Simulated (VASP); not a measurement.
The system is TlBr.

```
Tl Br
1.0
     3.98000    0.00000    0.00000
     0.00000    3.98000    0.00000
     0.00000    0.00000    3.98000
Tl Br
1 1
Direct
  0.00000 0.00000 0.00000
  0.50000 0.50000 0.50000
```

Base run:

* Program: VASP 6.6.1
* Functional: PBE
* Potentials or basis: VASP PAW PBE potentials, release 64 (Tl_d, Br)
* Cutoff: 500 eV
* k mesh: 7 × 7 × 7
* Occupations: gaussian, width 0.018 eV
* Spin: no spin polarisation

Its results: band gap on the k mesh 2.30 eV; pressure 1.2 GPa.

After a change of settings the same cell gave: band gap on the k mesh 2.38 eV; pressure 3.6 GPa. Which change was it?
A. k mesh from 7 × 7 × 7 to 4 × 4 × 4; occupations from gaussian, width 0.018 eV to fermi-dirac, width 0.03 eV
B. occupations from gaussian, width 0.018 eV to gaussian, width 0.017 eV
C. functional from PBE to BLYP; occupations from gaussian, width 0.018 eV to fermi-dirac, width 0.05 eV

C.

Caveats: spin-orbit coupling is left out, which moves the levels of the heavy elements; an odd mesh through Γ misses points on the zone boundary, where band edges can lie; the cell stands under pressure (at least some runs); the PAW data sets were made with another functional, which shifts forces and pressure a little (at least some runs).

Wall-clock times with 2 atoms in the input: PBE single point (9 runs), 5 to 33 s each; BLYP single point, 45 s. They ran on one MPI rank of Intel Xeon 6975P-C (Granite Rapids) or Intel Xeon Platinum 8375C (Ice Lake). Launch command: `mpirun -np 1 vasp_std > vasp.out`. This isn't a like-for-like benchmark. The hosts were shared with other jobs, which can slow a run.
